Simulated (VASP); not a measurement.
**InGaP2: single point with PBEsol**

Crystal: InGaP2.

```
CELL_PARAMETERS angstrom
1.83954 1.06206 6.82434
-1.83954 1.06206 6.82434
0.00000 -2.12412 6.82434
ATOMIC_POSITIONS crystal
In 0.50071 0.50071 0.50071
Ga 0.00006 0.00006 0.00006
P 0.11936 0.11936 0.11936
P 0.62986 0.62986 0.62986
```

This cell differs from its parent crystal: strain -0.080 along x and y, +0.040 along z.

```json
{
 "Program": "VASP 6.6.1",
 "Task": "single point",
 "Functional": "PBEsol",
 "Potentials or basis": "VASP PAW PBE potentials, release 64 (In_d, Ga_d, P)",
 "Cutoff": "500 eV",
 "k mesh": "12 × 12 × 12",
 "Occupations": "gaussian, width 0.05 eV",
 "Spin": "no spin polarisation"
}
```

| Quantity | Value |
| --- | --- |
| Pressure | 14.4 GPa |
| Largest force | 1.824 eV/Å |
| Band gap on the k mesh | 0.44 eV |

Forces on the atoms (eV/Å):
```
In   0.000  0.000  1.805
Ga   0.000  0.000  1.052
P    0.000  0.000 -1.824
P    0.000  0.000 -1.034
```

Stress tensor (GPa, compression positive):
```
22.36  0.00  0.00
 0.00 22.36  0.00
 0.00  0.00 -1.41
```

Levels at points of the mesh, in eV from the valence-band top:
| k point | band 15 | band 16 | band 17 | band 18 | band 19 | band 20 | band 21 | band 22 |
| --- | --- | --- | --- | --- | --- | --- | --- | --- |
| (0.00, 0.00, 0.00) | -1.29 | -1.04 | 0.00 | 0.00 | 0.44 | 2.20 | 3.47 | 3.85 |
| (0.50, 0.00, 0.00) | -4.00 | -3.82 | -2.86 | -2.02 | 1.70 | 2.69 | 3.11 | 3.21 |
| (0.50, 0.50, 0.00) | -3.82 | -3.10 | -1.98 | -1.63 | 0.51 | 0.83 | 1.72 | 3.76 |
| (0.50, 0.50, 0.50) | -1.17 | -1.17 | -0.23 | -0.23 | 2.14 | 3.26 | 4.13 | 4.13 |

It took 13 min on 1 thread of Oxide Virtual Turin-like Processor, on a shared host, peak memory 0.6 GiB.

Caveat: the cell differs from its parent crystal (strain -0.080 along x and y, +0.040 along z); the stress differs along the axes, from -1 to 22 GPa; semilocal functionals underestimate gaps, and a narrow one can read as zero; the PAW data sets were made with another functional, which shifts forces and pressure a little; spin-orbit coupling is left out, which moves the levels of the heavy elements. A k mesh can miss the band edges.
